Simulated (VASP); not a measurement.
A run of VASP 6.6.1 is set up as follows.

INCAR

```
SYSTEM = Rh
PREC     = Accurate       ! precision mode
ENCUT    = 500            ! plane-wave cutoff, eV
EDIFF    = 1E-6           ! SCF threshold, eV
ISMEAR   = 0              ! smearing method
SIGMA    = 0.1            ! smearing width, eV
LREAL    = .FALSE.        ! projectors in reciprocal space
LASPH    = .TRUE.         ! aspherical terms in the spheres
NELM     = 120            ! most SCF steps
ALGO     = Normal         ! electronic algorithm
ISIF     = 2              ! what is computed and relaxed
LWAVE    = .FALSE.        ! write WAVECAR
LCHARG   = .FALSE.        ! write CHGCAR
GGA      = CA             ! functional
NBANDS   = 14             ! bands
GGA_COMPAT= .FALSE.
```

File KPOINTS:

```
Automatic mesh
0
G
  20 20 20
  0 0 0
```

File POSCAR:

```
Rh
1.0
    0.0000000000      1.9136549283      1.9136549283
    1.9136549283      0.0000000000      1.9136549283
    1.9136549283      1.9136549283      0.0000000000
Rh
1
Direct
    0.0000000000      0.0000000000      0.0000000000
```

Potentials or basis: VASP PAW LDA potentials, release 64 (Rh_pv).

Launch:

```bash
$ cat potpaw_LDA.64/Rh_pv/POTCAR > POTCAR
$ mpirun -np 1 vasp_std > vasp.out
```

Question: What does it give for the pressure?

Answer: -15.2 GPa.

Question: Predict the band gap on the k mesh.

Answer: Zero (an odd number of electrons rules out a gap without spin polarisation).

Caveat: the cell stands under tension.

Timing: the LDA single point behind this took 28 s of wall time on one MPI rank of Intel Xeon 8481C. The host was shared with other jobs, which can slow a run.
